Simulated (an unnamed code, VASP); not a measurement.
# ZnS in VASP and in the unnamed code

The input INCAR:

```
ALGO     = Normal         # electronic algorithm
EDIFF    = 1E-6           # SCF threshold, eV
EDIFFG   = -0.02          # ionic threshold
ENCUT    = 520            # plane-wave cutoff, eV
GGA      = PE             # functional
IBRION   = 2              # ionic algorithm
ISIF     = 2              # what is computed and relaxed
ISMEAR   = -1             # smearing method
KPAR     = 4            
LASPH    = T              # aspherical terms in the spheres
LCHARG   = F              # write CHGCAR
LREAL    = F              # projectors in reciprocal space
LWAVE    = F              # write WAVECAR
NELM     = 80             # most SCF steps
NSW      = 80             # ionic steps
PREC     = Accurate       # precision mode
SIGMA    = 0.02           # smearing width, eV
```

The input KPOINTS:

```
k-points
0
Gamma
  13 13 7
```

Contents of POSCAR:

```
ZnS
1.0
    3.8227000000      0.0000000000      0.0000000000
   -1.9113500000      3.3105553110      0.0000000000
    0.0000000000      0.0000000000      6.3859140000
Zn S
2 2
Direct
    0.3333333333      0.6666666667      0.0000000000
    0.6666666667      0.3333333333      0.5000000000
    0.3333333333      0.6666666667      0.3748000000
    0.6666666667      0.3333333333      0.8748000000
```

Input for the unnamed code:

```yaml
crystal:
  lattice:
    - [3.8227, 0.0, 0.0]
    - [-1.91135, 3.310555311, 0.0]
    - [0.0, 0.0, 6.385914]
  atoms:
    - { symbol: Zn, position: [0.3333333333, 0.6666666667, 0.0] }
    - { symbol: Zn, position: [0.6666666667, 0.3333333333, 0.5] }
    - { symbol: S, position: [0.3333333333, 0.6666666667, 0.3748] }
    - { symbol: S, position: [0.6666666667, 0.3333333333, 0.8748] }
kpoints:
  mp_grid: { grid: [13, 13, 7] }
scf:
  occupations: { method: fermi_dirac, width: 0.02 }
hamiltonian:
  xc: pbe
  pseudopotentials: { kind: paw }
output:
  forces: true
  stress: true
  populations: true
  efg:
    quadrupole_moments_barn: { Zn: 0.122, S: -0.0694 }
    contact_densities: true
  write_density: true
  write_potential: true
  elf: true
  volumetric_format: npy
relax:
  f_tol: 0.02
  max_steps: 60
```

Change from the starting cell: z stretched by +2 %, ions relaxed.

Alike in both runs: task relaxation of the atoms; functional PBE; k mesh 13 × 13 × 7; occupations fermi-dirac, width 0.02 eV; no spin polarisation.

|  | VASP | unnamed code |
| --- | --- | --- |
| version | VASP 6.6.1 | unnamed code |
| potentials or method | VASP PAW PBE potentials, release 64 (Zn, S) | plane-wave PAW, scalar-relativistic |
| plane-wave cutoff (eV) | 520 | 420 |
| valence electrons in the cell | 36 | 36 |

|  | VASP | unnamed code | unnamed code less VASP |
| --- | --- | --- | --- |
| gap on the k mesh at the Fermi level, each at its own relaxed structure (eV) | 2.02 | 2.02 | -0.003 |

The unnamed code's warnings: stress scf threshold loose.

Time and hardware:

- unnamed code: 30 s of wall time on 1 thread of an Intel Xeon 6975P-C (Granite Rapids), started by `dft run input.yaml --threads 1 --pin off --max-ram 3072MiB --backend cpu --events-out ev --progress --plain --runs-dir out`.

Each run was timed once on a host shared with other jobs, which can slow it. The unnamed code's time covers its whole relaxation, of 3 steps. The unnamed code was a development build. These times show the scale of the cost.
